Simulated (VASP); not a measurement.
# NaH12BrO6 in VASP: single point with PBE+D3(BJ)

Aim: the single point of NaH12BrO6 with PBE+D3(BJ).

Everything below comes from runs of VASP 6.6.1. Logs are shortened: lines on timing, memory, paths and dates and some standing lists are left out, and cuts for length are marked.

## 1. The cell of the first run

The cell holds a disordered packing, 20 atoms: a = 6.628 Å, b = 6.628 Å, c = 6.628 Å, α = 90.00°, β = 90.00°, γ = 90.00°.

## 2. Single point, PBE+D3(BJ)

INCAR reads:

```
SYSTEM = NaH12BrO6
ALGO     = Normal         ! electronic algorithm
EDIFF    = 1E-6           ! SCF threshold, eV
ENCUT    = 520            ! plane-wave cutoff, eV
GGA      = PE             ! functional
GGA_COMPAT= .False.      
ISIF     = 2              ! what is computed and relaxed
ISMEAR   = -1             ! smearing method
IVDW     = 12             ! dispersion correction
LASPH    = .True.         ! aspherical terms in the spheres
LCHARG   = .False.        ! write CHGCAR
LREAL    = .False.        ! projectors in reciprocal space
LWAVE    = .False.        ! write WAVECAR
NBANDS   = 47             ! bands
NELM     = 120            ! most SCF steps
PREC     = Accurate       ! precision mode
SIGMA    = 0.05           ! smearing width, eV
```

KPOINTS reads:

```
k-points
0
Gamma
  1 1 1
  0 0 0
```

POSCAR reads:

```
NaH12BrO6
1.0
    6.6282230000      0.0000000000      0.0000000000
    0.0000000000      6.6282230000      0.0000000000
    0.0000000000      0.0000000000      6.6282230000
O H Na Br
6 12 1 1
Direct
    0.5963891076      0.2961427218     -0.0227662829
    0.0356204069      0.2720789569      0.8401497656
    0.6961745252      0.8617543495      0.6046869576
    0.2862607369      0.1018221626      0.4534246962
    0.9360578242      0.7267860481      0.3509990536
    0.2446055300      0.9850453130      0.9775470741
    0.6612481203      0.4352750353     -0.0516578878
    0.7078216892      0.2433985700      0.0697321137
    0.1448201124      0.3573506806      0.8880509904
   -0.0080413710      0.3041840928      0.6949223042
    0.6103144086      0.8238708927      0.4956532090
    0.8106395937      0.8824537135      0.4982330860
    0.3264374177      0.1579458024      0.3199349207
    0.1257048835      0.0747711717      0.4560196602
    0.8833740205      0.5931152286      0.4026720284
    0.9087352674      0.7467159750      0.2117762182
    0.1397357934      1.0685971187      0.9169124213
    0.1680993533      0.8668084945      1.0193984119
    0.4881549700      1.0571762598      0.7546366500
    0.7906040578      0.2806332859      0.4282746673
```

Potentials or basis: VASP PAW PBE potentials, release 64 (O, H, Na_pv, Br).

Launch:

```sh
$ cat potpaw_PBE.64/O/POTCAR potpaw_PBE.64/H/POTCAR potpaw_PBE.64/Na_pv/POTCAR potpaw_PBE.64/Br/POTCAR > POTCAR
$ mpirun -np 1 vasp_gam > vasp.out
```

OUTCAR:

```text
SYSTEM = NaH12BrO6
   EDIFF = 1E-6
   ENCUT = 520
   GGA = PE
   ISIF = 2
   ISMEAR = -1
   IVDW = 12
   LASPH = .True.
   LREAL = .False.
   NELM = 120
   PREC = Accurate
 IVDW          = 12

 ion  position               nearest neighbor table
   1  0.596  0.296  0.977-   8 1.02   7 1.04  19 2.28
   2  0.036  0.272  0.840-   9 0.97  10 1.03
   3  0.696  0.862  0.605-  11 0.95  12 1.05  19 2.14
   4  0.286  0.102  0.453-  13 1.00  14 1.08
   5  0.936  0.727  0.351-  16 0.95  15 1.01
   6  0.245  0.985  0.978-  18 0.97  17 0.98  19 2.24
   7  0.661  0.435  0.948-   1 1.04
   8  0.708  0.243  0.070-   1 1.02
   9  0.145  0.357  0.888-   2 0.97
  10  0.992  0.304  0.695-   2 1.03
  11  0.610  0.824  0.496-   3 0.95
  12  0.811  0.882  0.498-   3 1.05
  13  0.326  0.158  0.320-   4 1.00
  14  0.126  0.075  0.456-   4 1.08
  15  0.883  0.593  0.403-   5 1.01
  16  0.909  0.747  0.212-   5 0.95
  17  0.140  0.069  0.917-   6 0.98
  18  0.168  0.867  0.019-   6 0.97
  19  0.488  0.057  0.755-   3 2.14   6 2.24   1 2.28
  20  0.791  0.281  0.428-

  LATTYP: Found a simple cubic cell.
 ALAT       =     6.6282230000

  Lattice vectors:

 A1 = (   6.6282230000,   0.0000000000,   0.0000000000)
 A2 = (   0.0000000000,   6.6282230000,   0.0000000000)
 A3 = (   0.0000000000,   0.0000000000,   6.6282230000)

Analysis of symmetry for initial positions (statically):
=====================================================================
 Subroutine PRICEL returns:
 Original cell was already a primitive cell.

 Routine SETGRP: Setting up the symmetry group for a
 simple cubic supercell.

 Subroutine GETGRP returns: Found  1 space group operations
 (whereof  1 operations were pure point group operations)
 out of a pool of 48 trial point group operations.

The static configuration has the point symmetry C_1 .

Analysis of symmetry for dynamics (positions and initial velocities):
=====================================================================
 Subroutine PRICEL returns:
 Original cell was already a primitive cell.

 Routine SETGRP: Setting up the symmetry group for a
 simple cubic supercell.

 Subroutine GETGRP returns: Found  1 space group operations
 (whereof  1 operations were pure point group operations)
 out of a pool of 48 trial point group operations.

[... 113 lines left out ...]
   LREAL  =      F    real-space projection
   EDIFFG = 0.1E-04   stopping-criterion for IOM
   NSW    =      0    number of steps for IOM
   IBRION =     -1    ionic relax: 0-MD 1-quasi-New 2-CG
   NFREE  =      0    steps in history (QN), initial steepest desc. (CG)
   ISIF   =      2    stress and relaxation
   ISYM   =      2    0-nonsym 1-usesym 2-fastsym
   POTIM  = 0.5000    time-step for ionic-motion
   TEBEG  =    0.0;   TEEND  =   0.0 temperature during run
   PSTRESS=    0.0 pullay stress
   NELECT =      62.0000    total number of electrons
   NUPDOWN=      -1.0000    fix difference up-down
   EMIN   =  10.00;   EMAX   =-10.00  energy-range for DOS
   EFERMI =   0.00;   METHOD = LEGACY
   ISMEAR =    -1;   SIGMA  =   0.05  broadening in eV -4-tet -1-fermi 0-gaus
   EFERMI_NEDOS =   21; number of points for ismear=-14 and -15
   IALGO  =     38    algorithm
   IMIX   =      4    mixing-type and parameters
     AMIX     =   0.40;   BMIX     =  1.00
     AMIX_MAG =   1.60;   BMIX_MAG =  1.00
  volume/ion in A,a.u.               =      14.56        98.26
  Fermi-wavevector in a.u.,A,eV,Ry     =   0.977556  1.847313 13.001940  0.955616
  Thomas-Fermi vector in A             =   2.108263
   LORBIT       =      0    0 simple, 1 ext, 2 COOP (PROOUT), +10 PAW based schemes
   GGA     = PE    functional components
   LHFCALC =     F    Hartree Fock is set to
   AEXX    =    0.0000 exact exchange contribution
   IVDW    =    12    specifies the selected vdW correction
   LEPSILON=     F    determine dielectric tensor
   LRPA    =     F    only Hartree local field effects (RPA)
 non-spin polarized calculation
  energy-cutoff  :      520.00
  volume of cell :      291.20
 maximum number of plane-waves:      3905
 NGX is ok and might be reduce to    50

 number of electron      62.0000014 magnetization

 Free energy of the ion-electron system (eV)
  ---------------------------------------------------
  ext. energy  EPLUGINS =         0.00000000
  ---------------------------------------------------
  free energy    TOTEN  =       -91.52004762 eV

  energy without entropy =      -91.52004762  energy(sigma->0) =      -91.52004762

 E-fermi :  -1.4554     XC(G=0):  -6.1284

 val. band max:       -2.6556987009   @ k =   0.0000   0.0000   0.0000
 cond. band min:       0.3184527448   @ k =   0.0000   0.0000   0.0000
 fundamental gap:      2.9741514457
 Fermi energy:        -1.4553945763

 k-point     1 :       0.0000    0.0000    0.0000
  band No.  band energies     occupation
      1     -23.8858      2.00000
      2     -23.8398      2.00000
      3     -23.8223      2.00000
      4     -22.7754      2.00000
      5     -22.6306      2.00000
      6     -22.1293      2.00000
[... 35 lines left out ...]
     42       6.1121      0.00000
     43       6.4270      0.00000
 [bands above 43 left out]

------------------------ aborting loop because EDIFF is reached ----------------------------------------

 Edisp (eV)   -0.80118

 E8    (eV) :    -0.2204

  FORCE on cell =-STRESS in cart. coord.  units (eV):
  Direction    XX          YY          ZZ          XY          YZ          ZX
  --------------------------------------------------------------------------------------
  -------------------------------------------------------------------------------------
  Total      -1.64043     1.52251    -0.82231    -2.67047     1.68049    -0.06124
  in kB      -9.02560     8.37683    -4.52435   -14.69286     9.24605    -0.33696
  external pressure =       -1.72 kB  Pullay stress =        0.00 kB

 VOLUME and BASIS-vectors are now :
 -----------------------------------------------------------------------------
  energy-cutoff  :      520.00
  volume of cell :      291.20
      direct lattice vectors                 reciprocal lattice vectors
     6.628223000  0.000000000  0.000000000     0.150869999  0.000000000  0.000000000
     0.000000000  6.628223000  0.000000000     0.000000000  0.150869999  0.000000000
     0.000000000  0.000000000  6.628223000     0.000000000  0.000000000  0.150869999

 POSITION                                       TOTAL-FORCE (eV/Angst)
 -----------------------------------------------------------------------------------
      3.95300      1.96290      6.47732         2.118814      1.884822      0.572959
      0.23610      1.80340      5.56870        -0.499933      0.277518     -0.735001
      4.61440      5.71190      4.00800         1.574665      0.184021     -0.605236
      1.89740      0.67490      3.00540        -2.623784     -0.537387     -0.120353
      6.20440      4.81730      2.32650         0.904225     -0.033207      0.972696
      1.62130      6.52910      6.47940         0.234369     -1.433224      0.631898
[... 12 lines left out ...]
      3.23560      0.37898      5.00190        -0.142233      0.544827     -0.224723
      5.24030      1.86010      2.83870         0.274243      0.429167     -0.080121
 -----------------------------------------------------------------------------------
    total drift:                               -0.001736      0.001717     -0.001461

  FREE ENERGIE OF THE ION-ELECTRON SYSTEM (eV)
  ---------------------------------------------------
  free  energy   TOTEN  =       -92.3212228078 eV

  energy  without entropy=      -92.3212228077  energy(sigma->0) =      -92.32122281
```

OSZICAR:

```text
N       E                     dE             d eps       ncg     rms          rms(c)
DAV:   1     0.625578392329E+03    0.62558E+03   -0.30980E+04    94   0.121E+03
DAV:   2    -0.201700870110E+02   -0.64575E+03   -0.60321E+03   133   0.309E+02
DAV:   3    -0.100083958008E+03   -0.79914E+02   -0.79371E+02   109   0.120E+02
DAV:   4    -0.102094123810E+03   -0.20102E+01   -0.20020E+01   124   0.231E+01
DAV:   5    -0.102141892917E+03   -0.47769E-01   -0.47706E-01   109   0.324E+00    0.188E+01
DAV:   6    -0.920127459569E+02    0.10129E+02   -0.32526E+01   116   0.294E+01    0.725E+00
DAV:   7    -0.917436682231E+02    0.26908E+00   -0.18184E+00   124   0.618E+00    0.466E+00
DAV:   8    -0.915185869008E+02    0.22508E+00   -0.45661E-01   116   0.362E+00    0.794E-01
DAV:   9    -0.915113190736E+02    0.72678E-02   -0.51160E-02   108   0.120E+00    0.416E-01
DAV:  10    -0.915192832467E+02   -0.79642E-02   -0.18250E-02   108   0.677E-01    0.186E-01
DAV:  11    -0.915201098125E+02   -0.82657E-03   -0.16245E-03   108   0.293E-01    0.119E-01
DAV:  12    -0.915201530545E+02   -0.43242E-04   -0.26790E-03   108   0.310E-01    0.608E-02
DAV:  13    -0.915200665997E+02    0.86455E-04   -0.49920E-04   132   0.157E-01    0.259E-02
DAV:  14    -0.915200474618E+02    0.19138E-04   -0.12805E-04   108   0.570E-02    0.172E-02
DAV:  15    -0.915200473335E+02    0.12830E-06   -0.43208E-05   116   0.386E-02    0.880E-03
DAV:  16    -0.915200476160E+02   -0.28241E-06   -0.60966E-06   108   0.142E-02
   1 F= -.92321223E+02 E0= -.92321223E+02  d E =-.943458E-10
```

Run time: 34 s. Hardware: 1 thread of Intel Xeon (Emerald Rapids), shared host; peak memory 0.35 GiB.

What came out:

| Property | Result |
| --- | --- |
| Free energy | -92.3212 eV |
| Pressure | -0.2 GPa |
| Largest force | 3.617 eV/Å |
| Dispersion energy per atom | -0.040 eV |

Forces in eV/Å, atoms in the order of the input:
```
O    2.119  1.885  0.573
O   -0.500  0.278 -0.735
O    1.575  0.184 -0.605
O   -2.624 -0.537 -0.120
O    0.904 -0.033  0.973
O    0.234 -1.433  0.632
H   -1.179 -2.126  0.111
H   -1.271  0.421 -0.558
H   -0.117  0.279 -0.454
H    0.401 -0.115  1.047
H   -1.648 -0.651 -0.384
H   -0.400 -0.335  1.769
H   -0.715 -0.522  0.850
H    3.444  0.910 -0.626
H    0.208  0.318 -0.914
H   -0.393 -0.379 -0.945
H   -0.646  0.935 -0.498
H    0.477 -0.051  0.190
Na  -0.142  0.545 -0.225
Br   0.274  0.429 -0.080
```

Levels at points of the mesh, in eV from the Fermi level:
| k point | band 29 | band 30 | band 31 | band 32 | band 33 | band 34 |
| --- | --- | --- | --- | --- | --- | --- |
| (0.00, 0.00, 0.00) | -1.58 | -1.48 | -1.20 | 1.77 | 4.56 | 4.70 |

Caveat: the k points lie up to 0.95 Å⁻¹ apart, too coarse for converged energies, forces and pressures.
